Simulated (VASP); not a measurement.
# CmC (F-43m) in VASP: further runs

CmC is run at these levels: PBE; tasks: single point.

Program: VASP 6.6.1. These are calculated values, not measurements. Logs are shortened: lines on timing, memory, paths and dates and some standing lists are left out, and cuts for length are marked.

## (1) The cell of the first run

Symmetry: F-43m, No. 216, cubic system. Conventional cell: a = 5.539 Å, b = 5.539 Å, c = 5.539 Å, α = 90.00°, β = 90.00°, γ = 90.00°. Cm (site symmetry -43m) has 4 C at 2.40 Å within 3.2 Å. Within 3.2 Å of C (site symmetry -43m) lie 4 Cm at 2.40 Å.

## (2) Single point, PBE, collinear spin (21.24 Å³/atom)

Input file INCAR:

```
PREC = Accurate
ENCUT = 520
EDIFF = 1E-7
ISMEAR = 0
SIGMA = 0.05
LREAL = F
LASPH = T
NELM = 150
ALGO = Fast
ISIF = 2
LWAVE = F
LCHARG = T
ISPIN = 2
MAGMOM = 6.74 0
LORBIT = 11
LMAXMIX = 6
GGA = PE
LELF = T
LVHAR = T
NBANDS = 22
```

Input file KPOINTS:

```
Automatic mesh
0
Gamma
  10 10 10
```

Input file POSCAR:

```
CmC
1.0
    0.0000000000      2.7693610972      2.7693610972
    2.7693610972      0.0000000000      2.7693610972
    2.7693610972      2.7693610972      0.0000000000
Cm C
1 1
Direct
    0.0000000000      0.0000000000      0.0000000000
    0.2500000000      0.2500000000      0.2500000000
```

Potentials or basis: VASP PAW PBE potentials, release 64 (Cm, C).

The run is started by

```
> cat potpaw_PBE.64/Cm/POTCAR potpaw_PBE.64/C/POTCAR > POTCAR
> mpirun -np 1 vasp_std > vasp.out
```

OUTCAR:

```text
PREC = Accurate
   ENCUT = 520
   EDIFF = 1E-7
   ISMEAR = 0
   LREAL = F
   LASPH = T
   NELM = 150
   ISIF = 2
   ISPIN = 2
   LORBIT = 11
   GGA = PE

 ion  position               nearest neighbor table
   1  0.000  0.000  0.000-   2 2.40   2 2.40   2 2.40   2 2.40
   2  0.250  0.250  0.250-   1 2.40   1 2.40   1 2.40   1 2.40

  LATTYP: Found a face centered cubic cell.
 ALAT       =     5.5387221944

  Lattice vectors:

 A1 = (   0.0000000000,   2.7693610972,   2.7693610972)
 A2 = (   2.7693610972,   0.0000000000,   2.7693610972)
 A3 = (   2.7693610972,   2.7693610972,   0.0000000000)

Analysis of symmetry for initial positions (statically):
=====================================================================
 Subroutine PRICEL returns:
 Original cell was already a primitive cell.

 Routine SETGRP: Setting up the symmetry group for a
 face centered cubic supercell.

 Subroutine GETGRP returns: Found 24 space group operations
 (whereof 24 operations were pure point group operations)
 out of a pool of 48 trial point group operations.

The static configuration has the point symmetry T_d .

Analysis of symmetry for dynamics (positions and initial velocities):
=====================================================================
 Subroutine PRICEL returns:
 Original cell was already a primitive cell.

 Routine SETGRP: Setting up the symmetry group for a
 face centered cubic supercell.

 Subroutine GETGRP returns: Found 24 space group operations
 (whereof 24 operations were pure point group operations)
 out of a pool of 48 trial point group operations.

The dynamic configuration has the point symmetry T_d .

Analysis of structural, dynamic, and magnetic symmetry:
=====================================================================
 Subroutine PRICEL returns:
 Original cell was already a primitive cell.

 Routine SETGRP: Setting up the symmetry group for a
 face centered cubic supercell.

 Subroutine GETGRP returns: Found 24 space group operations
 (whereof 24 operations were pure point group operations)
 out of a pool of 48 trial point group operations.

The overall configuration has the point symmetry T_d .

 Subroutine INISYM returns: Found 24 space group operations
 (whereof 24 operations are pure point group operations),
 and found     1 'primitive' translations

----------------------------------------------------------------------------------------

                                     Primitive cell

  volume of cell :      42.4785

  direct lattice vectors                    reciprocal lattice vectors
     0.000000000  2.769361097  2.769361097    -0.180547058  0.180547058  0.180547058
     2.769361097  0.000000000  2.769361097     0.180547058 -0.180547058  0.180547058
     2.769361097  2.769361097  0.000000000     0.180547058  0.180547058 -0.180547058

  length of vectors
     3.916468023  3.916468023  3.916468023     0.312716678  0.312716678  0.312716678

  position of ions in fractional coordinates (direct lattice)
     0.000000000  0.000000000  0.000000000
     0.250000000  0.250000000  0.250000000

  ion indices of the primitive-cell ions
   primitive index   ion index
                 1           1
                 2           2

----------------------------------------------------------------------------------------

 KPOINTS: Automatic mesh

Automatic generation of k-mesh.
 Grid dimensions read from file:
 generate k-points for:   10   10   10

 Generating k-lattice:

  Cartesian coordinates                     Fractional coordinates (reciprocal lattice)
    -0.018054706  0.018054706  0.018054706     0.100000000  0.000000000  0.000000000
     0.018054706 -0.018054706  0.018054706     0.000000000  0.100000000  0.000000000
     0.018054706  0.018054706 -0.018054706     0.000000000  0.000000000  0.100000000

  Length of vectors
     0.031271668  0.031271668  0.031271668

  Shift w.r.t. Gamma in fractional coordinates (k-lattice)
     0.000000000  0.000000000  0.000000000

 Subroutine IBZKPT returns following result:
 ===========================================

 Found     47 irreducible k-points:

 Following reciprocal coordinates:
            Coordinates               Weight
  0.000000  0.000000  0.000000      1.000000
  0.100000  0.000000  0.000000      8.000000
  0.200000  0.000000  0.000000      8.000000
  0.300000  0.000000  0.000000      8.000000
  0.400000  0.000000  0.000000      8.000000
  0.500000  0.000000  0.000000      4.000000
[... 16 lines left out ...]
  0.300000  0.300000  0.000000      6.000000
  0.400000  0.300000  0.000000     24.000000
 [... further k-points ...]
   k-points           NKPTS =     47   k-points in BZ     NKDIM =     47   number of bands    NBANDS=     22
   number of dos      NEDOS =    301   number of ions     NIONS =      2
   total plane-waves  NPLWV =  27000
   dimension x,y,z NGX =    30 NGY =   30 NGZ =   30
   dimension x,y,z NGXF=    60 NGYF=   60 NGZF=   60
   ions per type =               1   1
   NGX,Y,Z   is equivalent  to a cutoff of  12.73, 12.73, 12.73 a.u.
   NGXF,Y,Z  is equivalent  to a cutoff of  25.47, 25.47, 25.47 a.u.
 SYSTEM =  unknown system
   PREC   = accura    normal or accurate (medium, high low for compatibility)
   ISTART =      0    job   : 0-new  1-cont  2-samecut
   ICHARG =      2    charge: 1-file 2-atom 10-const
   ISPIN  =      2    spin polarized calculation?
   LNONCOLLINEAR =      F non collinear calculations
   LSORBIT =      F    spin-orbit coupling
   LASPH  =      T    aspherical Exc in radial PAW
   ENCUT  =  520.0 eV  38.22 Ry    6.18 a.u.   7.28  7.28  7.28*2*pi/ulx,y,z
   NELM   =    150;   NELMIN=  2; NELMDL= -5     # of ELM steps
   EDIFF  = 0.1E-06   stopping-criterion for ELM
   LREAL  =      F    real-space projection
   EDIFFG = 0.1E-05   stopping-criterion for IOM
   NSW    =      0    number of steps for IOM
   IBRION =     -1    ionic relax: 0-MD 1-quasi-New 2-CG
   NFREE  =      0    steps in history (QN), initial steepest desc. (CG)
   ISIF   =      2    stress and relaxation
   ISYM   =      2    0-nonsym 1-usesym 2-fastsym
   POTIM  = 0.5000    time-step for ionic-motion
   TEBEG  =    0.0;   TEEND  =   0.0 temperature during run
   PSTRESS=    0.0 pullay stress
   NELECT =      22.0000    total number of electrons
   NUPDOWN=      -1.0000    fix difference up-down
   EMIN   =  10.00;   EMAX   =-10.00  energy-range for DOS
   EFERMI =   0.00;   METHOD = LEGACY
   ISMEAR =     0;   SIGMA  =   0.05  broadening in eV -4-tet -1-fermi 0-gaus
   EFERMI_NEDOS =   21; number of points for ismear=-14 and -15
   IALGO  =     68    algorithm
   IMIX   =      4    mixing-type and parameters
     AMIX     =   0.40;   BMIX     =  1.00
     AMIX_MAG =   1.60;   BMIX_MAG =  1.00
  volume/ion in A,a.u.               =      21.24       143.33
  Fermi-wavevector in a.u.,A,eV,Ry     =   1.314698  2.484420 23.516744  1.728432
  Thomas-Fermi vector in A             =   2.444933
   LORBIT       =     11    0 simple, 1 ext, 2 COOP (PROOUT), +10 PAW based schemes
   GGA     = PE    functional components
   LHFCALC =     F    Hartree Fock is set to
   AEXX    =    0.0000 exact exchange contribution
   IVDW    =     0    specifies the selected vdW correction
   LEPSILON=     F    determine dielectric tensor
   LRPA    =     F    only Hartree local field effects (RPA)
 spin polarized calculation
 RMM-DIIS sequential band-by-band and
 Gauss-broadening in eV      SIGMA  =   0.05
  energy-cutoff  :      520.00
  volume of cell :       42.48
 maximum number of plane-waves:      1167
 NGX is ok and might be reduce to    30
   NGX = 15   NGY = 15   NGZ = 15

 number of electron      22.0000001 magnetization       6.0186076

 Free energy of the ion-electron system (eV)
  ---------------------------------------------------
  ext. energy  EPLUGINS =         0.00000000
  ---------------------------------------------------
  free energy    TOTEN  =       -26.13035927 eV

  energy without entropy =      -26.12874849  energy(sigma->0) =      -26.12955388

 E-fermi :   6.3765     XC(G=0): -10.3407

 val. band max:        6.3731070648   @ k =  -0.3000   0.4000   0.1000
 cond. band min:       6.3798021591   @ k =   0.3000   0.2000   0.0000
 fundamental gap:      0.0066950943
 Fermi energy:         6.3765244261

 spin component 1

 k-point     1 :       0.0000    0.0000    0.0000
  band No.  band energies     occupation
      1     -44.4390      1.00000
      2     -14.0227      1.00000
      3     -14.0227      1.00000
      4     -14.0227      1.00000
      5      -2.8395      1.00000
      6       4.1440      1.00000
[... 14 lines left out ...]
     21      15.4316      0.00000
     22      20.6235      0.00000
[... 552 lines left out ...]
  band No.  band energies     occupation
      1     -44.4227      1.00000
      2     -14.5157      1.00000
      3     -14.2076      1.00000
      4     -14.1880      1.00000
      5      -1.2722      1.00000
      6       3.4838      1.00000
[... 14 lines left out ...]
     21      15.1972      0.00000
     22      18.3443      0.00000

 [... further k-points ...]

 spin component 2

 k-point     1 :       0.0000    0.0000    0.0000
  band No.  band energies     occupation
      1     -40.9121      1.00000
      2     -11.4646      1.00000
      3     -11.4646      1.00000
      4     -11.4646      1.00000
      5      -3.3196      1.00000
      6       4.7105      1.00000
[... 14 lines left out ...]
     21      16.1625      0.00000
     22      20.3094      0.00000
[... 552 lines left out ...]
  band No.  band energies     occupation
      1     -40.8901      1.00000
      2     -12.1831      1.00000
      3     -11.7149      1.00000
      4     -11.6879      1.00000
      5      -1.7107      1.00000
      6       3.6573      1.00000
[... 14 lines left out ...]
     21      16.2126      0.00000
     22      19.0911      0.00000

 [... further k-points ...]
[... 5 lines left out ...]
  --------------------------------------------------------------------------------------
  -------------------------------------------------------------------------------------
  Total       -1.4777677     -1.4777677     -1.4777677      0.0000000     -0.0000000      0.0000000
  in kB      -55.7375664    -55.7375664    -55.7375664      0.0000000     -0.0000000      0.0000000
  external PRESSURE =     -55.7375664 kB  Pullay stress =       0.0000000 kB

 VOLUME and BASIS-vectors are now :
 -----------------------------------------------------------------------------
  energy-cutoff  :      520.00
  volume of cell :       42.48
      direct lattice vectors                 reciprocal lattice vectors
     0.000000000  2.769361097  2.769361097    -0.180547058  0.180547058  0.180547058
     2.769361097  0.000000000  2.769361097     0.180547058 -0.180547058  0.180547058
     2.769361097  2.769361097  0.000000000     0.180547058  0.180547058 -0.180547058

 POSITION                                       TOTAL-FORCE (eV/Angst)
 -----------------------------------------------------------------------------------
      0.00000      0.00000      0.00000         0.000000      0.000000      0.000000
      1.38468      1.38468      1.38468        -0.000000     -0.000000     -0.000000
 -----------------------------------------------------------------------------------
    total drift:                                0.000000      0.000000      0.000000

  FREE ENERGIE OF THE ION-ELECTRON SYSTEM (eV)
  ---------------------------------------------------
  free  energy   TOTEN  =       -26.1303592747 eV

  energy  without entropy=      -26.1287484886  energy(sigma->0) =      -26.12955388

 total charge

# of ion       s       p       d       f       tot
--------------------------------------------------
    1        2.197   6.223   0.914   6.946  16.279
    2        0.919   1.377   0.000   0.000   2.296
--------------------------------------------------
tot          3.116   7.600   0.914   6.946  18.576

 magnetization (x)

# of ion       s       p       d       f       tot
--------------------------------------------------
    1        0.028  -0.121   0.084   6.364   6.355
    2       -0.027  -0.359   0.000   0.000  -0.385
--------------------------------------------------
tot          0.001  -0.479   0.084   6.364   5.970
```

Wall time 2.9 min (1 thread of Intel Xeon Platinum 8488C (Sapphire Rapids), shared host); peak memory 0.25 GiB.

What came out:

| Item | Value |
| --- | --- |
| Free energy | -26.1304 eV |
| Pressure | -5.6 GPa |
| Band gap on the k mesh | zero (filled and empty bands overlap) |
| Net moment | 6.02 μB per cell |
| Site moments | Cm +6.36; C -0.39 μB |
| Valence electrons inside the program's atomic spheres | Cm 16.28; C 2.30 |

Caveat: the magnetic or orbital state may not be the lowest; the cell stands under tension; spin-orbit coupling is left out, which moves the levels of the heavy elements.

## (3) Single point, PBE, collinear spin

This run uses another cell than the first one, of 23.53 Å³/atom.

Input file INCAR:

```
SYSTEM = CmC
PREC     = Accurate       ! precision mode
ENCUT    = 520            ! plane-wave cutoff, eV
EDIFF    = 1E-7           ! SCF threshold, eV
ISMEAR   = 0              ! smearing method
SIGMA    = 0.05           ! smearing width, eV
LREAL    = .FALSE.        ! projectors in reciprocal space
LASPH    = .TRUE.         ! aspherical terms in the spheres
NELM     = 150            ! most SCF steps
ALGO     = Normal         ! electronic algorithm
ISIF     = 2              ! what is computed and relaxed
LWAVE    = .FALSE.        ! write WAVECAR
LCHARG   = .TRUE.         ! write CHGCAR
ISPIN    = 2              ! spin polarisation
MAGMOM   = 6 0            ! initial moments
LORBIT   = 11             ! projections on sites
LMAXMIX  = 6              ! l up to which the mixer works
GGA      = PE             ! functional
LELF     = .TRUE.         ! ELF
LVHAR    = .TRUE.       
NBANDS   = 22             ! bands
```

Input file KPOINTS:

```
Automatic mesh
0
G
  10 10 10
  0 0 0
```

Input file POSCAR:

```
CmC
1.0
    0.0000000000      2.8656986358      2.8656986358
    2.8656986358      0.0000000000      2.8656986358
    2.8656986358      2.8656986358      0.0000000000
Cm C
1 1
Direct
    0.0000000000      0.0000000000      0.0000000000
    0.2500000000      0.2500000000      0.2500000000
```

Potentials or basis: VASP PAW PBE potentials, release 64 (Cm, C).

The run is started by

```
> cat potpaw_PBE.64/Cm/POTCAR potpaw_PBE.64/C/POTCAR > POTCAR
> mpirun -np 1 vasp_std > vasp.out
```

Wall time 2.4 min (1 thread of Intel Xeon Platinum 8488C (Sapphire Rapids), shared host); peak memory 0.26 GiB.

The run converged. Its results:

```yaml
Free_energy: -25.8993 eV
Pressure: -10.3 GPa
Band_gap_on_the_k_mesh: zero (filled and empty bands overlap)
Net_moment: 6.01 μB per cell
Site_moments: Cm +6.44; C -0.42 μB
Valence_electrons_inside_the_program's_atomic_spheres: Cm 16.14; C 2.25
```

Levels at points of the mesh, in eV from the Fermi level:
Spin up:
```csv
k point,band 12,band 13,band 14,band 15,band 16,band 17
"(0.00, 0.00, 0.00)",-1.62,-0.69,-0.69,-0.69,2.61,4.29
"(0.50, 0.00, 0.00)",-1.62,-1.19,-0.24,-0.24,4.13,4.94
"(0.50, 0.50, 0.00)",-1.67,-1.56,1.22,1.22,1.58,4.43
```
Spin down:
| k point | band 5 | band 6 | band 7 | band 8 | band 9 | band 10 | band 11 | band 12 |
| --- | --- | --- | --- | --- | --- | --- | --- | --- |
| (0.00, 0.00, 0.00) | -9.44 | -1.42 | -1.42 | -1.42 | 0.72 | 2.05 | 2.05 | 2.05 |
| (0.50, 0.00, 0.00) | -8.31 | -1.30 | -0.95 | -0.95 | 1.59 | 1.85 | 1.93 | 1.93 |
| (0.50, 0.50, 0.00) | -7.87 | -2.63 | -0.03 | -0.03 | 1.83 | 1.90 | 1.91 | 2.03 |

Caveat: the magnetic or orbital state may not be the lowest; the cell stands under tension; spin-orbit coupling is left out, which moves the levels of the heavy elements.

The gap in the log of VASP goes by the Fermi energy; the results here count the filled bands.